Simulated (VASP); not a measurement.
# In (P6_3/mmc) in VASP: notebook

Runs on In. Level: revPBE. Tasks: single point.

All numbers are computed with VASP 6.6.1; they aren't measurements. Logs are shortened: lines on timing, memory, paths and dates and some standing lists are left out, and cuts for length are marked.

## Step 1: The cell of the first run

The structure is hexagonal, space group P6_3/mmc (No. 194). The conventional cell has a = 3.478 Å, b = 3.478 Å, c = 11.296 Å, α = 90.00°, β = 90.00°, γ = 120.00°. In (site symmetry -3m) has 12 In at 3.47 to 3.48 Å within 4.6 Å. Within 4.6 Å of In (site symmetry -6m2) lie 12 In at 3.47 to 3.48 Å.

This isn't the form of In at room conditions, which is tetragonal.

## Step 2: Single point, revPBE (29.58 Å³/atom)

Input file INCAR:

```
SYSTEM = In
  ALGO = Normal
  EDIFF = 1E-7
  ENCUT = 520
  GGA = RE
  ISIF = 2
  ISMEAR = -1
  LASPH = .True.
  LCHARG = .False.
  LREAL = .False.
  LWAVE = .False.
  NBANDS = 34
  NELM = 100
  PREC = Accurate
  SIGMA = 0.1
```

Input file KPOINTS:

```
k-points
0
Gamma
  12 12 4
  0 0 0
```

Input file POSCAR:

```
In
1.0
    3.4777697605      0.0000000000      0.0000000000
   -1.7388848802      3.0118369611      0.0000000000
    0.0000000000      0.0000000000     11.2960767141
In
4
Direct
    0.0000000000      0.0000000000      0.0000000000
    0.0000000000      0.0000000000      0.5000000000
    0.3333333333      0.6666666667      0.2500000000
    0.6666666667      0.3333333333      0.7500000000
```

Potentials or basis: VASP PAW PBE potentials, release 64 (In_d).

The run is started by

```
> cat potpaw_PBE.64/In_d/POTCAR > POTCAR
> mpirun -np 1 vasp_std > vasp.out
```

OUTCAR:

```text
SYSTEM = In
   EDIFF = 1E-7
   ENCUT = 520
   GGA = RE
   ISIF = 2
   ISMEAR = -1
   LASPH = .True.
   LREAL = .False.
   NELM = 100
   PREC = Accurate

 ion  position               nearest neighbor table
   1  0.000  0.000  0.000-   3 3.47   4 3.47   3 3.47   4 3.47   4 3.47   3 3.47
   2  0.000  0.000  0.500-   3 3.47   4 3.47   3 3.47   4 3.47   4 3.47   3 3.47
   3  0.333  0.667  0.250-   1 3.47   2 3.47   1 3.47   2 3.47   1 3.47   2 3.47
   4  0.667  0.333  0.750-   1 3.47   2 3.47   1 3.47   2 3.47   1 3.47   2 3.47

  LATTYP: Found a hexagonal cell.
 ALAT       =     3.4777697605
 C/A-ratio  =     3.2480806643

  Lattice vectors:

 A1 = (   3.4777697605,   0.0000000000,   0.0000000000)
 A2 = (  -1.7388848802,   3.0118369611,   0.0000000000)
 A3 = (   0.0000000000,   0.0000000000,  11.2960767141)

Analysis of symmetry for initial positions (statically):
=====================================================================
 Subroutine PRICEL returns:
 Original cell was already a primitive cell.

 Routine SETGRP: Setting up the symmetry group for a
 hexagonal supercell.

 Subroutine GETGRP returns: Found 24 space group operations
 (whereof 12 operations were pure point group operations)
 out of a pool of 24 trial point group operations.

The static configuration has the point symmetry D_3d.
 The point group associated with its full space group is D_6h.

Analysis of symmetry for dynamics (positions and initial velocities):
=====================================================================
 Subroutine PRICEL returns:
 Original cell was already a primitive cell.

 Routine SETGRP: Setting up the symmetry group for a
 hexagonal supercell.

 Subroutine GETGRP returns: Found 24 space group operations
 (whereof 12 operations were pure point group operations)
 out of a pool of 24 trial point group operations.

The dynamic configuration has the point symmetry D_3d.
 The point group associated with its full space group is D_6h.

 Subroutine INISYM returns: Found 24 space group operations
 (whereof 12 operations are pure point group operations),
 and found     1 'primitive' translations

----------------------------------------------------------------------------------------

                                     Primitive cell

  volume of cell :     118.3205

  direct lattice vectors                    reciprocal lattice vectors
     3.477769761  0.000000000  0.000000000     0.287540599  0.166011642  0.000000000
    -1.738884880  3.011836961  0.000000000     0.000000000  0.332023284  0.000000000
     0.000000000  0.000000000 11.296076714     0.000000000  0.000000000  0.088526311

  length of vectors
     3.477769761  3.477769760 11.296076714     0.332023284  0.332023284  0.088526311

  position of ions in fractional coordinates (direct lattice)
     0.000000000  0.000000000  0.000000000
     0.000000000  0.000000000  0.500000000
     0.333333333  0.666666667  0.250000000
     0.666666667  0.333333333  0.750000000

  ion indices of the primitive-cell ions
   primitive index   ion index
                 1           1
                 2           2
                 3           3
                 4           4

----------------------------------------------------------------------------------------

 KPOINTS: k-points

Automatic generation of k-mesh.
 Grid dimensions read from file:
 generate k-points for:   12   12    4

 Generating k-lattice:

  Cartesian coordinates                     Fractional coordinates (reciprocal lattice)
     0.023961717  0.013834304  0.000000000     0.083333333  0.000000000  0.000000000
     0.000000000  0.027668607  0.000000000     0.000000000  0.083333333  0.000000000
     0.000000000  0.000000000  0.022131578     0.000000000  0.000000000  0.250000000

  Length of vectors
     0.027668607  0.027668607  0.022131578

  Shift w.r.t. Gamma in fractional coordinates (k-lattice)
     0.000000000  0.000000000  0.000000000

 Subroutine IBZKPT returns following result:
 ===========================================

 Found     57 irreducible k-points:

 Following reciprocal coordinates:
            Coordinates               Weight
  0.000000  0.000000  0.000000      1.000000
  0.083333 -0.000000  0.000000      6.000000
  0.166667  0.000000  0.000000      6.000000
  0.250000 -0.000000  0.000000      6.000000
  0.333333  0.000000  0.000000      6.000000
  0.416667 -0.000000  0.000000      6.000000
[... 16 lines left out ...]
  0.250000 -0.000000  0.250000     12.000000
  0.333333  0.000000  0.250000     12.000000
 [... further k-points ...]
   k-points           NKPTS =     57   k-points in BZ     NKDIM =     57   number of bands    NBANDS=     34
   number of dos      NEDOS =    301   number of ions     NIONS =      4
   total plane-waves  NPLWV =  65856
   dimension x,y,z NGX =    28 NGY =   28 NGZ =   84
   dimension x,y,z NGXF=    56 NGYF=   56 NGZF=  168
   ions per type =               4
   NGX,Y,Z   is equivalent  to a cutoff of  13.38, 13.38, 12.36 a.u.
   NGXF,Y,Z  is equivalent  to a cutoff of  26.77, 26.77, 24.72 a.u.
 SYSTEM =  In
   PREC   = accura    normal or accurate (medium, high low for compatibility)
   ISTART =      0    job   : 0-new  1-cont  2-samecut
   ICHARG =      2    charge: 1-file 2-atom 10-const
   ISPIN  =      1    spin polarized calculation?
   LNONCOLLINEAR =      F non collinear calculations
   LSORBIT =      F    spin-orbit coupling
   LASPH  =      T    aspherical Exc in radial PAW
   ENCUT  =  520.0 eV  38.22 Ry    6.18 a.u.   6.47  6.47 21.00*2*pi/ulx,y,z
   NELM   =    100;   NELMIN=  2; NELMDL= -5     # of ELM steps
   EDIFF  = 0.1E-06   stopping-criterion for ELM
   LREAL  =      F    real-space projection
   EDIFFG = 0.1E-05   stopping-criterion for IOM
   NSW    =      0    number of steps for IOM
   IBRION =     -1    ionic relax: 0-MD 1-quasi-New 2-CG
   NFREE  =      0    steps in history (QN), initial steepest desc. (CG)
   ISIF   =      2    stress and relaxation
   ISYM   =      2    0-nonsym 1-usesym 2-fastsym
   POTIM  = 0.5000    time-step for ionic-motion
   TEBEG  =    0.0;   TEEND  =   0.0 temperature during run
   PSTRESS=    0.0 pullay stress
   NELECT =      52.0000    total number of electrons
   NUPDOWN=      -1.0000    fix difference up-down
   EMIN   =  10.00;   EMAX   =-10.00  energy-range for DOS
   EFERMI =   0.00;   METHOD = LEGACY
   ISMEAR =    -1;   SIGMA  =   0.10  broadening in eV -4-tet -1-fermi 0-gaus
   EFERMI_NEDOS =   21; number of points for ismear=-14 and -15
   IALGO  =     38    algorithm
   IMIX   =      4    mixing-type and parameters
     AMIX     =   0.40;   BMIX     =  1.00
     AMIX_MAG =   1.60;   BMIX_MAG =  1.00
  volume/ion in A,a.u.               =      29.58       199.62
  Fermi-wavevector in a.u.,A,eV,Ry     =   1.244675  2.352095 21.078362  1.549216
  Thomas-Fermi vector in A             =   2.378931
   LORBIT       =      0    0 simple, 1 ext, 2 COOP (PROOUT), +10 PAW based schemes
   GGA     = RE    functional components
   LHFCALC =     F    Hartree Fock is set to
   AEXX    =    0.0000 exact exchange contribution
   IVDW    =     0    specifies the selected vdW correction
   LEPSILON=     F    determine dielectric tensor
   LRPA    =     F    only Hartree local field effects (RPA)
 non-spin polarized calculation
  energy-cutoff  :      520.00
  volume of cell :      118.32
 maximum number of plane-waves:      3234
 NGX is ok and might be reduce to    28

 number of electron      52.0000005 magnetization

 Free energy of the ion-electron system (eV)
  ---------------------------------------------------
  ext. energy  EPLUGINS =         0.00000000
  ---------------------------------------------------
  free energy    TOTEN  =        -9.04853988 eV

  energy without entropy =       -8.98417457  energy(sigma->0) =       -9.01635723

 E-fermi :   6.2962     XC(G=0):  -9.6119

 val. band max:        6.2524218053   @ k =   0.2500   0.1667   0.5000
 cond. band min:       6.2963938005   @ k =   0.2500   0.2500   0.0000
 fundamental gap:      0.0439719952
 Fermi energy:         6.2962164391

 k-point     1 :       0.0000    0.0000    0.0000
  band No.  band energies     occupation
      1      -8.3002      2.00000
      2      -8.2838      2.00000
      3      -8.2698      2.00000
      4      -8.2698      2.00000
      5      -8.2662      2.00000
      6      -8.2607      2.00000
[... 26 lines left out ...]
     33      14.7033      0.00000
     34      15.6464      0.00000

 k-point     2 :       0.0833   -0.0000    0.0000
  band No.  band energies     occupation
      1      -8.2953      2.00000
      2      -8.2822      2.00000
      3      -8.2748      2.00000
      4      -8.2698      2.00000
      5      -8.2590      2.00000
      6      -8.2582      2.00000
[... 26 lines left out ...]
     33      14.2744      0.00000
     34      14.8973      0.00000

 k-point     3 :       0.1667    0.0000    0.0000
  band No.  band energies     occupation
      1      -8.3103      2.00000
      2      -8.2940      2.00000
      3      -8.2838      2.00000
      4      -8.2597      2.00000
      5      -8.2551      2.00000
      6      -8.2363      2.00000
[... 26 lines left out ...]
     33      13.4490      0.00000
     34      13.5440      0.00000
[... 704 lines left out ...]
 k-point    23 :       0.2500   -0.0000    0.2500
  band No.  band energies     occupation
      1      -8.3401      2.00000
      2      -8.3228      2.00000
      3      -8.2887      2.00000
      4      -8.2626      2.00000
      5      -8.2548      2.00000
      6      -8.2395      2.00000
[... 26 lines left out ...]
     33      12.0580      0.00000
     34      13.3191      0.00000

 k-point    24 :       0.3333    0.0000    0.2500
  band No.  band energies     occupation
      1      -8.3689      2.00000
      2      -8.3446      2.00000
      3      -8.3040      2.00000
      4      -8.2904      2.00000
      5      -8.2717      2.00000
      6      -8.2553      2.00000
[... 26 lines left out ...]
     33      11.8951      0.00000
     34      12.6883      0.00000

 [... further k-points ...]

------------------------ aborting loop because EDIFF is reached ----------------------------------------

  FORCE on cell =-STRESS in cart. coord.  units (eV):
  Direction    XX          YY          ZZ          XY          YZ          ZX
  --------------------------------------------------------------------------------------
  -------------------------------------------------------------------------------------
  Total       -0.8361081     -0.8361081     -0.8168476     -0.0000000     -0.0000000     -0.0000000
  in kB      -11.3217376    -11.3217376    -11.0609310     -0.0000000     -0.0000000     -0.0000000
  external PRESSURE =     -11.2348021 kB  Pullay stress =       0.0000000 kB

 VOLUME and BASIS-vectors are now :
 -----------------------------------------------------------------------------
  energy-cutoff  :      520.00
  volume of cell :      118.32
      direct lattice vectors                 reciprocal lattice vectors
     3.477769761  0.000000000  0.000000000     0.287540599  0.166011642  0.000000000
    -1.738884880  3.011836961  0.000000000     0.000000000  0.332023284  0.000000000
     0.000000000  0.000000000 11.296076714     0.000000000  0.000000000  0.088526311

 POSITION                                       TOTAL-FORCE (eV/Angst)
 -----------------------------------------------------------------------------------
      0.00000      0.00000      0.00000         0.000000      0.000000     -0.000000
      0.00000      0.00000      5.64804         0.000000      0.000000     -0.000000
     -0.00000      2.00789      2.82402        -0.000000     -0.000000     -0.000000
      1.73888      1.00395      8.47206         0.000000      0.000000      0.000000
 -----------------------------------------------------------------------------------
    total drift:                                0.000000     -0.000000      0.000000

  FREE ENERGIE OF THE ION-ELECTRON SYSTEM (eV)
  ---------------------------------------------------
  free  energy   TOTEN  =        -9.0485398826 eV

  energy  without entropy=       -8.9841745682  energy(sigma->0) =       -9.01635723
```

Wall time 2.8 min (1 thread of AMD EPYC 7R13 (Zen 3), shared host); peak memory 0.3 GiB.

Results:

```yaml
Free_energy: -9.0485 eV
Pressure: -1.1 GPa
Band_gap_on_the_k_mesh: zero (bands 26 and 27 overlap by 4.32 eV)
```

Caveat: the PAW data sets were made with another functional, which shifts forces and pressure a little; spin-orbit coupling is left out, which moves the levels of the heavy elements.

## Step 3: Single point, revPBE (30.72 Å³/atom)

This run uses another cell than the first one, of 30.72 Å³/atom.

Input file INCAR:

```
SYSTEM = In
PREC     = Accurate       ! precision mode
ENCUT    = 520            ! plane-wave cutoff, eV
EDIFF    = 1E-6           ! SCF threshold, eV
ISMEAR   = -1             ! smearing method
SIGMA    = 0.1            ! smearing width, eV
LREAL    = .FALSE.        ! projectors in reciprocal space
LASPH    = .TRUE.         ! aspherical terms in the spheres
NELM     = 100            ! most SCF steps
ALGO     = Normal         ! electronic algorithm
ISIF     = 2              ! what is computed and relaxed
LWAVE    = .FALSE.        ! write WAVECAR
LCHARG   = .TRUE.         ! write CHGCAR
GGA      = RE             ! functional
LELF     = .TRUE.         ! ELF
LVHAR    = .TRUE.       
NBANDS   = 34             ! bands
```

Input file KPOINTS:

```
Automatic mesh
0
G
  12 12 4
  0 0 0
```

Input file POSCAR:

```
In
1.0
    3.5217968363      0.0000000000      0.0000000000
   -1.7608984181      3.0499655272      0.0000000000
    0.0000000000      0.0000000000     11.4390802079
In
4
Direct
    0.0000000000      0.0000000000      0.0000000000
    0.0000000000      0.0000000000      0.5000000000
    0.3333333333      0.6666666667      0.2500000000
    0.6666666667      0.3333333333      0.7500000000
```

Potentials or basis: VASP PAW PBE potentials, release 64 (In_d).

The run is started by

```
> cat potpaw_PBE.64/In_d/POTCAR > POTCAR
> mpirun -np 1 vasp_std > vasp.out
```

It took 2.9 min on 1 thread of AMD EPYC 7R13 (Zen 3), shared host; peak memory 0.32 GiB.

Results (log left out):

```yaml
Free_energy: -9.0055 eV
Pressure: -2.0 GPa
Band_gap_on_the_k_mesh: zero (bands 26 and 27 overlap by 4.16 eV)
```

Levels at points of the mesh, in eV from the Fermi level:
```tsv
k point	band 23	band 24	band 25	band 26	band 27	band 28	band 29	band 30
(0.00, 0.00, 0.00)	-7.27	-4.15	-2.71	2.82	2.83	7.29	7.29	8.02
(0.50, 0.00, 0.00)	-3.52	-2.95	-2.48	-2.23	0.05	0.32	1.39	2.19
(0.00, 0.00, 0.50)	-5.75	-5.75	-0.50	-0.50	6.59	6.59	7.51	7.51
(0.50, 0.00, 0.50)	-3.53	-3.53	-1.44	-1.44	-1.02	-1.02	3.15	3.15
```

Caveat: the PAW data sets were made with another functional, which shifts forces and pressure a little; spin-orbit coupling is left out, which moves the levels of the heavy elements.

## Step 4: Single point, revPBE (31.86 Å³/atom)

This run uses another cell than the first one, of 31.86 Å³/atom.

Input file INCAR:

```
PREC = Accurate
ENCUT = 520
EDIFF = 1E-7
ISMEAR = -1
SIGMA = 0.1
LREAL = F
LASPH = T
NELM = 80
ALGO = Normal
ISIF = 2
LWAVE = F
LCHARG = F
GGA = RE
NBANDS = 34
```

Input file KPOINTS:

```
Automatic mesh
0
Gamma
  12 12 4
```

Input file POSCAR:

```
In
1.0
    3.5647498115      0.0000000000      0.0000000000
   -1.7823749057      3.0871638949      0.0000000000
    0.0000000000      0.0000000000     11.5785949359
In
4
Direct
    0.0000000000      0.0000000000      0.0000000000
    0.0000000000      0.0000000000      0.5000000000
    0.3333333333      0.6666666667      0.2500000000
    0.6666666667      0.3333333333      0.7500000000
```

The run is started by

```
> cat potpaw_PBE.64/In_d/POTCAR > POTCAR
> mpirun -np 1 vasp_std > vasp.out
```

It took 3.1 min on 1 thread of AMD EPYC 7R13 (Zen 3), shared host; peak memory 0.32 GiB.

Results (log left out):

```
Free energy            : -8.9409 eV
Pressure               : -2.6 GPa
Band gap on the k mesh : zero (bands 26 and 27 overlap by 4.00 eV)
```

Levels at points of the mesh, in eV from the Fermi level:
```
           k point  band 24  band 25  band 26  band 27  band 28  band 29
(0.00, 0.00, 0.00)    -4.14    -2.57     2.73     2.74     7.06     7.06
(0.50, 0.00, 0.00)    -2.95    -2.36    -2.12     0.00     0.29     1.39
(0.00, 0.00, 0.50)    -5.63    -0.49    -0.49     6.39     6.39     7.27
(0.50, 0.00, 0.50)    -3.48    -1.42    -1.42    -0.98    -0.98     3.06
```

Caveat: the PAW data sets were made with another functional, which shifts forces and pressure a little; spin-orbit coupling is left out, which moves the levels of the heavy elements.

(Continued in part 2 of 2.)

The gap in the log of VASP goes by the Fermi energy; the results here count the filled bands.